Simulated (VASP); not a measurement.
# RuS2 (Pn-3m) in VASP: further runs

RuS2 is run at these levels: PBE; tasks: single point, relaxation of cell and atoms.

Program: VASP 6.6.1. These are calculated values, not measurements. Logs are shortened: lines on timing, memory, paths and dates and some standing lists are left out, and cuts for length are marked.

## 1. The cell of the first run

The structure is cubic, space group Pn-3m (No. 224). Conventional cell: a = 5.044 Å, b = 5.044 Å, c = 5.044 Å, α = 90.00°, β = 90.00°, γ = 90.00°. Within 2.9 Å of Ru (site symmetry -43m) lie 4 S at 2.18 Å. Within 2.9 Å of S (site symmetry -3m) lie 2 Ru at 2.18 Å.

## 2. Single point, PBE

Input file INCAR:

```
ALGO = Normal ; EDIFF = 1E-6
ENCUT = 520 ; GGA = PE
ISIF = 2 ; ISMEAR = 0
LASPH = True ; LCHARG = False
LREAL = False ; LWAVE = False
NBANDS = 35 ; NELM = 100
PREC = Accurate ; SIGMA = 0.1
```

Input file KPOINTS:

```
k-points
0
Gamma
  4 4 4
```

Input file POSCAR:

```
RuS2
1.0
    5.0444548603      0.0000000000      0.0000000000
    0.0000000000      5.0444548603      0.0000000000
    0.0000000000      0.0000000000      5.0444548603
Ru S
2 4
Direct
    0.0000000000      0.0000000000      0.0000000000
    0.5000000000      0.5000000000      0.5000000000
    0.2500000000      0.2500000000      0.2500000000
    0.2500000000      0.7500000000      0.7500000000
    0.7500000000      0.7500000000      0.2500000000
    0.7500000000      0.2500000000      0.7500000000
```

Potentials or basis: VASP PAW PBE potentials, release 64 (Ru_pv, S).

Command:

```sh
cat potpaw_PBE.64/Ru_pv/POTCAR potpaw_PBE.64/S/POTCAR > POTCAR
mpirun -np 1 vasp_std > vasp.out
```

OUTCAR:

```text
EDIFF = 1E-6
   ENCUT = 520
   GGA = PE
   ISIF = 2
   ISMEAR = 0
   LASPH = True
   LREAL = False
   NELM = 100
   PREC = Accurate

 ion  position               nearest neighbor table
   1  0.000  0.000  0.000-   3 2.18   4 2.18   5 2.18   6 2.18
   2  0.500  0.500  0.500-   3 2.18   4 2.18   5 2.18   6 2.18
   3  0.250  0.250  0.250-   1 2.18   2 2.18
   4  0.250  0.750  0.750-   1 2.18   2 2.18
   5  0.750  0.750  0.250-   1 2.18   2 2.18
   6  0.750  0.250  0.750-   1 2.18   2 2.18

  LATTYP: Found a simple cubic cell.
 ALAT       =     5.0444548603

  Lattice vectors:

 A1 = (   5.0444548603,   0.0000000000,   0.0000000000)
 A2 = (   0.0000000000,   5.0444548603,   0.0000000000)
 A3 = (   0.0000000000,   0.0000000000,   5.0444548603)

Analysis of symmetry for initial positions (statically):
=====================================================================
 Subroutine PRICEL returns:
 Original cell was already a primitive cell.

 Routine SETGRP: Setting up the symmetry group for a
 simple cubic supercell.

 Subroutine GETGRP returns: Found 48 space group operations
 (whereof 24 operations were pure point group operations)
 out of a pool of 48 trial point group operations.

The static configuration has the point symmetry T_d .
 The point group associated with its full space group is O_h .

Analysis of symmetry for dynamics (positions and initial velocities):
=====================================================================
 Subroutine PRICEL returns:
 Original cell was already a primitive cell.

 Routine SETGRP: Setting up the symmetry group for a
 simple cubic supercell.

 Subroutine GETGRP returns: Found 48 space group operations
 (whereof 24 operations were pure point group operations)
 out of a pool of 48 trial point group operations.

The dynamic configuration has the point symmetry T_d .
 The point group associated with its full space group is O_h .

 Subroutine INISYM returns: Found 48 space group operations
 (whereof 24 operations are pure point group operations),
 and found     1 'primitive' translations

----------------------------------------------------------------------------------------

                                     Primitive cell

  volume of cell :     128.3638

  direct lattice vectors                    reciprocal lattice vectors
     5.044454860  0.000000000  0.000000000     0.198237476  0.000000000  0.000000000
     0.000000000  5.044454860  0.000000000     0.000000000  0.198237476  0.000000000
     0.000000000  0.000000000  5.044454860     0.000000000  0.000000000  0.198237476

  length of vectors
     5.044454860  5.044454860  5.044454860     0.198237476  0.198237476  0.198237476

  position of ions in fractional coordinates (direct lattice)
     0.000000000  0.000000000  0.000000000
     0.500000000  0.500000000  0.500000000
     0.250000000  0.250000000  0.250000000
     0.250000000  0.750000000  0.750000000
     0.750000000  0.750000000  0.250000000
     0.750000000  0.250000000  0.750000000

  ion indices of the primitive-cell ions
   primitive index   ion index
                 1           1
                 2           2
                 3           3
                 4           4
                 5           5
                 6           6

----------------------------------------------------------------------------------------

 KPOINTS: k-points

Automatic generation of k-mesh.
 Grid dimensions read from file:
 generate k-points for:    4    4    4

 Generating k-lattice:

  Cartesian coordinates                     Fractional coordinates (reciprocal lattice)
     0.049559369  0.000000000  0.000000000     0.250000000  0.000000000  0.000000000
     0.000000000  0.049559369  0.000000000     0.000000000  0.250000000  0.000000000
     0.000000000  0.000000000  0.049559369     0.000000000  0.000000000  0.250000000

  Length of vectors
     0.049559369  0.049559369  0.049559369

  Shift w.r.t. Gamma in fractional coordinates (k-lattice)
     0.000000000  0.000000000  0.000000000

 Subroutine IBZKPT returns following result:
 ===========================================

 Found     10 irreducible k-points:

 Following reciprocal coordinates:
            Coordinates               Weight
  0.000000  0.000000  0.000000      1.000000
  0.250000  0.000000  0.000000      6.000000
  0.500000  0.000000  0.000000      3.000000
  0.250000  0.250000  0.000000     12.000000
  0.500000  0.250000  0.000000     12.000000
  0.500000  0.500000  0.000000      3.000000
  0.250000  0.250000  0.250000      8.000000
  0.500000  0.250000  0.250000     12.000000
  0.500000  0.500000  0.250000      6.000000
  0.500000  0.500000  0.500000      1.000000
   k-points           NKPTS =     10   k-points in BZ     NKDIM =     10   number of bands    NBANDS=     35
   number of dos      NEDOS =    301   number of ions     NIONS =      6
   total plane-waves  NPLWV =  64000
   dimension x,y,z NGX =    40 NGY =   40 NGZ =   40
   dimension x,y,z NGXF=    80 NGYF=   80 NGZF=   80
   ions per type =               2   4
   NGX,Y,Z   is equivalent  to a cutoff of  13.18, 13.18, 13.18 a.u.
   NGXF,Y,Z  is equivalent  to a cutoff of  26.36, 26.36, 26.36 a.u.
 SYSTEM =  unknown system
   PREC   = accura    normal or accurate (medium, high low for compatibility)
   ISTART =      0    job   : 0-new  1-cont  2-samecut
   ICHARG =      2    charge: 1-file 2-atom 10-const
   ISPIN  =      1    spin polarized calculation?
   LNONCOLLINEAR =      F non collinear calculations
   LSORBIT =      F    spin-orbit coupling
   LASPH  =      T    aspherical Exc in radial PAW
   ENCUT  =  520.0 eV  38.22 Ry    6.18 a.u.   9.38  9.38  9.38*2*pi/ulx,y,z
   NELM   =    100;   NELMIN=  2; NELMDL= -5     # of ELM steps
   EDIFF  = 0.1E-05   stopping-criterion for ELM
   LREAL  =      F    real-space projection
   EDIFFG = 0.1E-04   stopping-criterion for IOM
   NSW    =      0    number of steps for IOM
   IBRION =     -1    ionic relax: 0-MD 1-quasi-New 2-CG
   NFREE  =      0    steps in history (QN), initial steepest desc. (CG)
   ISIF   =      2    stress and relaxation
   ISYM   =      2    0-nonsym 1-usesym 2-fastsym
   POTIM  = 0.5000    time-step for ionic-motion
   TEBEG  =    0.0;   TEEND  =   0.0 temperature during run
   PSTRESS=    0.0 pullay stress
   NELECT =      52.0000    total number of electrons
   NUPDOWN=      -1.0000    fix difference up-down
   EMIN   =  10.00;   EMAX   =-10.00  energy-range for DOS
   EFERMI =   0.00;   METHOD = LEGACY
   ISMEAR =     0;   SIGMA  =   0.10  broadening in eV -4-tet -1-fermi 0-gaus
   EFERMI_NEDOS =   21; number of points for ismear=-14 and -15
   IALGO  =     38    algorithm
   IMIX   =      4    mixing-type and parameters
     AMIX     =   0.40;   BMIX     =  1.00
     AMIX_MAG =   1.60;   BMIX_MAG =  1.00
  volume/ion in A,a.u.               =      21.39       144.37
  Fermi-wavevector in a.u.,A,eV,Ry     =   1.211328  2.289078 19.964035  1.467315
  Thomas-Fermi vector in A             =   2.346847
   LORBIT       =      0    0 simple, 1 ext, 2 COOP (PROOUT), +10 PAW based schemes
   GGA     = PE    functional components
   LHFCALC =     F    Hartree Fock is set to
   AEXX    =    0.0000 exact exchange contribution
   IVDW    =     0    specifies the selected vdW correction
   LEPSILON=     F    determine dielectric tensor
   LRPA    =     F    only Hartree local field effects (RPA)
 non-spin polarized calculation
 Gauss-broadening in eV      SIGMA  =   0.10
  energy-cutoff  :      520.00
  volume of cell :      128.36
 maximum number of plane-waves:      3468
 NGX is ok and might be reduce to    40

 number of electron      51.9999999 magnetization

 Free energy of the ion-electron system (eV)
  ---------------------------------------------------
  ext. energy  EPLUGINS =         0.00000000
  ---------------------------------------------------
  free energy    TOTEN  =       -34.07258864 eV

  energy without entropy =      -34.02733723  energy(sigma->0) =      -34.04996294

 E-fermi :   4.7741     XC(G=0):  -9.8143

 val. band max:        4.7490005908   @ k =   0.5000   0.5000   0.0000
 cond. band min:       4.7930980343   @ k =   0.2500   0.2500   0.0000
 fundamental gap:      0.0440974435
 Fermi energy:         4.7740848386

 k-point     1 :       0.0000    0.0000    0.0000
  band No.  band energies     occupation
      1     -38.6746      2.00000
      2     -38.6746      2.00000
      3     -38.6746      2.00000
      4     -38.6688      2.00000
      5     -38.6688      2.00000
      6     -38.6688      2.00000
[... 27 lines left out ...]
     34      10.7642      0.00000
     35      10.7642      0.00000

 k-point     2 :       0.2500    0.0000    0.0000
  band No.  band energies     occupation
      1     -38.6743      2.00000
      2     -38.6743      2.00000
      3     -38.6739      2.00000
      4     -38.6697      2.00000
      5     -38.6691      2.00000
      6     -38.6691      2.00000
[... 27 lines left out ...]
     34      11.1017      0.00000
     35      11.9450      0.00000

 k-point     3 :       0.5000    0.0000    0.0000
  band No.  band energies     occupation
      1     -38.6740      2.00000
      2     -38.6740      2.00000
      3     -38.6719      2.00000
      4     -38.6719      2.00000
      5     -38.6694      2.00000
      6     -38.6694      2.00000
[... 27 lines left out ...]
     34      11.4792      0.00000
     35      12.9307      0.00000

 k-point     4 :       0.2500    0.2500    0.0000
  band No.  band energies     occupation
      1     -38.6748      2.00000
      2     -38.6743      2.00000
      3     -38.6727      2.00000
      4     -38.6708      2.00000
      5     -38.6692      2.00000
      6     -38.6687      2.00000
[... 27 lines left out ...]
     34      11.6387      0.00000
     35      11.7075      0.00000

 k-point     5 :       0.5000    0.2500    0.0000
  band No.  band energies     occupation
      1     -38.6746      2.00000
      2     -38.6746      2.00000
      3     -38.6717      2.00000
      4     -38.6717      2.00000
      5     -38.6690      2.00000
      6     -38.6690      2.00000
[... 27 lines left out ...]
     34      12.0125      0.00000
     35      12.6652      0.00000

 k-point     6 :       0.5000    0.5000    0.0000
  band No.  band energies     occupation
      1     -38.6750      2.00000
      2     -38.6750      2.00000
      3     -38.6717      2.00000
      4     -38.6717      2.00000
      5     -38.6687      2.00000
      6     -38.6687      2.00000
[... 27 lines left out ...]
     34      12.4822      0.00000
     35      13.1320      0.00000

 k-point     7 :       0.2500    0.2500    0.2500
  band No.  band energies     occupation
      1     -38.6745      2.00000
      2     -38.6745      2.00000
      3     -38.6732      2.00000
      4     -38.6703      2.00000
      5     -38.6691      2.00000
      6     -38.6691      2.00000
[... 27 lines left out ...]
     34      11.4300      0.00000
     35      12.1490      0.00000

 k-point     8 :       0.5000    0.2500    0.2500
  band No.  band energies     occupation
      1     -38.6747      2.00000
      2     -38.6740      2.00000
      3     -38.6736      2.00000
      4     -38.6700      2.00000
      5     -38.6695      2.00000
      6     -38.6689      2.00000
[... 27 lines left out ...]
     34      11.8991      0.00000
     35      12.4205      0.00000

 k-point     9 :       0.5000    0.5000    0.2500
  band No.  band energies     occupation
      1     -38.6746      2.00000
      2     -38.6746      2.00000
      3     -38.6734      2.00000
      4     -38.6702      2.00000
      5     -38.6691      2.00000
      6     -38.6691      2.00000
[... 27 lines left out ...]
     34      11.9941      0.00000
     35      11.9942      0.00000

 k-point    10 :       0.5000    0.5000    0.5000
  band No.  band energies     occupation
      1     -38.6741      2.00000
      2     -38.6741      2.00000
      3     -38.6741      2.00000
      4     -38.6696      2.00000
      5     -38.6696      2.00000
      6     -38.6696      2.00000
[... 27 lines left out ...]
     34      11.2832      0.00000
     35      11.2832      0.00000

------------------------ aborting loop because EDIFF is reached ----------------------------------------

  FORCE on cell =-STRESS in cart. coord.  units (eV):
  Direction    XX          YY          ZZ          XY          YZ          ZX
  --------------------------------------------------------------------------------------
  -------------------------------------------------------------------------------------
  Total       -0.1142165     -0.1142165     -0.1142165      0.0000000      0.0000000      0.0000000
  in kB       -1.4255972     -1.4255972     -1.4255972      0.0000000      0.0000000      0.0000000
  external PRESSURE =      -1.4255972 kB  Pullay stress =       0.0000000 kB

 VOLUME and BASIS-vectors are now :
 -----------------------------------------------------------------------------
  energy-cutoff  :      520.00
  volume of cell :      128.36
      direct lattice vectors                 reciprocal lattice vectors
     5.044454860  0.000000000  0.000000000     0.198237476  0.000000000  0.000000000
     0.000000000  5.044454860  0.000000000     0.000000000  0.198237476  0.000000000
     0.000000000  0.000000000  5.044454860     0.000000000  0.000000000  0.198237476

 POSITION                                       TOTAL-FORCE (eV/Angst)
 -----------------------------------------------------------------------------------
      0.00000      0.00000      0.00000        -0.000000      0.000000     -0.000000
      2.52223      2.52223      2.52223         0.000000      0.000000      0.000000
      1.26111      1.26111      1.26111         0.000000      0.000000      0.000000
      1.26111      3.78334      3.78334        -0.000000     -0.000000     -0.000000
      3.78334      3.78334      1.26111        -0.000000     -0.000000     -0.000000
      3.78334      1.26111      3.78334         0.000000      0.000000      0.000000
 -----------------------------------------------------------------------------------
    total drift:                                0.000000      0.000000     -0.000000

  FREE ENERGIE OF THE ION-ELECTRON SYSTEM (eV)
  ---------------------------------------------------
  free  energy   TOTEN  =       -34.0725886385 eV

  energy  without entropy=      -34.0273372320  energy(sigma->0) =      -34.04996294
```

Wall time 38 s (1 thread of Intel Xeon Platinum 8259CL at 2.50GHz (Skylake/Cascade Lake), shared host); peak memory 0.24 GiB.

What came out:

```
Free energy            : -34.0726 eV
Pressure               : -0.1 GPa
Band gap on the k mesh : zero (bands 26 and 27 overlap by 1.83 eV)
```

Levels at points of the mesh, in eV from the Fermi level:
| k point | band 24 | band 25 | band 26 | band 27 | band 28 | band 29 |
| --- | --- | --- | --- | --- | --- | --- |
| (0.00, 0.00, 0.00) | -1.79 | -1.72 | -1.72 | -1.72 | 0.66 | 0.66 |
| (0.50, 0.00, 0.00) | -1.55 | -0.08 | -0.08 | 0.16 | 0.16 | 1.25 |
| (0.50, 0.50, 0.00) | -1.52 | -0.03 | -0.03 | 0.75 | 0.75 | 1.08 |
| (0.50, 0.50, 0.50) | -1.62 | -0.91 | -0.91 | -0.91 | 2.02 | 2.02 |

## 3. Relaxation of cell and atoms, PBE

This run uses another cell than the first one, of 15.83 Å³/atom.

Input file INCAR:

```
PREC = Accurate ; ENCUT = 600
EDIFF = 1E-6 ; ISMEAR = 0
SIGMA = 0.1 ; LREAL = False
LASPH = True ; NELM = 60
ALGO = Normal ; ISIF = 3
LWAVE = False ; LCHARG = False
GGA = PE ; IBRION = 2
NSW = 90 ; EDIFFG = -0.04
```

Input file KPOINTS:

```
regular mesh
0
Gamma
  4 4 4
```

Edit POSCAR of step 2 so:

```diff
@@ -2,5 +2,5 @@
 1.0
-    5.0444548603      0.0000000000      0.0000000000
-    0.0000000000      5.0444548603      0.0000000000
-    0.0000000000      0.0000000000      5.0444548603
+    4.5622689412      0.0000000000      0.0000000000
+    0.0000000000      4.5622689412      0.0000000000
+    0.0000000000      0.0000000000      4.5622689412
 Ru S
```

Potentials or basis: VASP PAW PBE potentials, release 64 (Ru_pv, S).

Command:

```sh
cat potpaw_PBE.64/Ru_pv/POTCAR potpaw_PBE.64/S/POTCAR > POTCAR
mpirun -np 1 vasp_std > vasp.out
```

Wall time 2 min (1 thread of Intel Xeon Platinum 8259CL at 2.50GHz (Skylake/Cascade Lake), shared host); peak memory 0.22 GiB.

It converged, with:

```yaml
Free_energy: -34.0597 eV
Relaxed_volume: 21.36 Å³/atom
Relaxed_cell: a = 5.042 Å, b = 5.042 Å, c = 5.042 Å, α = 90.00°, β = 90.00°, γ = 90.00°
Space_group_after_relaxing_to_0.1_Å: Pn-3m (No. 224)
Energy_gained_by_relaxing: 772.6 meV/atom
Ionic_steps: 5
Pressure_after_relaxing: 0.0 GPa
Band_gap_on_the_k_mesh: zero (bands 26 and 27 overlap by 1.83 eV)
```

The path:
| step | energy change (eV) | largest force (eV/Å) | pressure (GPa) | volume (Å³) |
| --- | --- | --- | --- | --- |
| 1 | 0.0000 | 0.0000 | 58.93 | 94.96 |
| 2 | 0.5749 | 0.0000 | -15.21 | 199.53 |
| 3 | -4.6011 | 0.0000 | -2.76 | 132.08 |
| 4 | -4.6309 | 0.0000 | -1.03 | 129.57 |
| 5 | -4.6354 | 0.0000 | 0.02 | 128.17 |

Final structure:
```
CELL_PARAMETERS angstrom
5.04190 0.00000 0.00000
0.00000 5.04190 0.00000
0.00000 0.00000 5.04190
ATOMIC_POSITIONS crystal
Ru 0.00000 0.00000 0.00000
Ru 0.50000 0.50000 0.50000
S 0.25000 0.25000 0.25000
S 0.25000 0.75000 0.75000
S 0.75000 0.75000 0.25000
S 0.75000 0.25000 0.75000
```

Levels at points of the mesh, in eV from the Fermi level:
```tsv
k point	band 23	band 24	band 25	band 26	band 27	band 28	band 29	band 30
(0.00, 0.00, 0.00)	-1.80	-1.80	-1.72	-1.72	-1.72	0.66	0.66	3.42
(0.50, 0.00, 0.00)	-1.56	-1.56	-0.08	-0.08	0.16	0.16	1.25	1.25
(0.50, 0.50, 0.00)	-1.53	-1.53	-0.02	-0.02	0.76	0.76	1.08	1.08
(0.50, 0.50, 0.50)	-1.63	-1.63	-0.91	-0.91	-0.91	2.02	2.02	3.13
```

Caveat: the volume moved by over 15 % at a fixed basis, so the end points are rough.

The gap in the log of VASP goes by the Fermi energy; the results here count the filled bands.